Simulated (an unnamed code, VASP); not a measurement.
**One calculation of W, two programs**

File INCAR:

```
SYSTEM = W
  PREC = Accurate
  ENCUT = 520
  EDIFF = 1E-6
  ISMEAR = 0
  SIGMA = 0.15
  LREAL = .FALSE.
  LASPH = .TRUE.
  NELM = 100
  ALGO = Fast
  ISIF = 2
  LWAVE = .FALSE.
  LCHARG = .TRUE.
  GGA = PE
  LELF = .TRUE.
  LVHAR = .TRUE.
  NBANDS = 13
```

Contents of KPOINTS:

```
regular mesh
0
G
  26 26 26
  0 0 0
```

The input POSCAR:

```
W
1.0
   -1.5917793224      1.5917793224      1.6395327021
    1.5917793224     -1.5917793224      1.6395327021
    1.5917793224      1.5917793224     -1.6395327021
W
1
Direct
    0.0000000000      0.0000000000      0.0000000000
```

Input for the unnamed code:

```yaml
crystal:
  lattice:
    - [-1.5917793224, 1.5917793224, 1.6395327021]
    - [1.5917793224, -1.5917793224, 1.6395327021]
    - [1.5917793224, 1.5917793224, -1.6395327021]
  atoms:
    - { symbol: W, position: [0.0, 0.0, 0.0] }
basis:
  ecutwfc: 420
kpoints:
  mp_grid: { grid: [26, 26, 26] }
hamiltonian:
  xc: pbe
scf:
  occupations: { method: gaussian, width: 0.15 }
output:
  forces: true
  stress: true
  eigenvalues: true
```

Change from the starting cell: strain +0.000 along x and y, +0.030 along z, atoms carried along.

Alike in both runs: task single point; functional PBE; k mesh 26 × 26 × 26; occupations gaussian, width 0.15 eV; no spin polarisation.

|  | VASP | unnamed code |
| --- | --- | --- |
| version | VASP 6.6.1 | unnamed code |
| potentials or method | VASP PAW PBE potentials, release 64 (W_sv) | scalar-relativistic, plane waves, PAW |
| plane-wave cutoff (eV) | 520 | 420 |
| valence electrons in the cell | 14 | 14 |

|  | VASP | unnamed code | unnamed code less VASP |
| --- | --- | --- | --- |
| gap on the k mesh at the Fermi level (eV) | none | none | - |
| pressure (GPa) | -7.9 | -8.3 | -0.35 |
| traceless stress, the component that is largest in VASP (GPa) | -5.53 | -5.53 | -0.003 |

A gap of «none» marks a metal or a gap that the smearing closes.

Neither program's run includes spin-orbit coupling.

How long it took:

- unnamed code: 5.8 s of wall time on 2 threads of an AMD EPYC 7R43 (Zen 3), started by `dft run input.yaml --threads 2 --pin off --max-ram 5120MiB --backend cpu --events-out ev --progress --plain --runs-dir out`.

Each run was timed once on a host shared with other jobs, which can slow it. A run may also have computed things that aren't shown. The unnamed code was a development build.
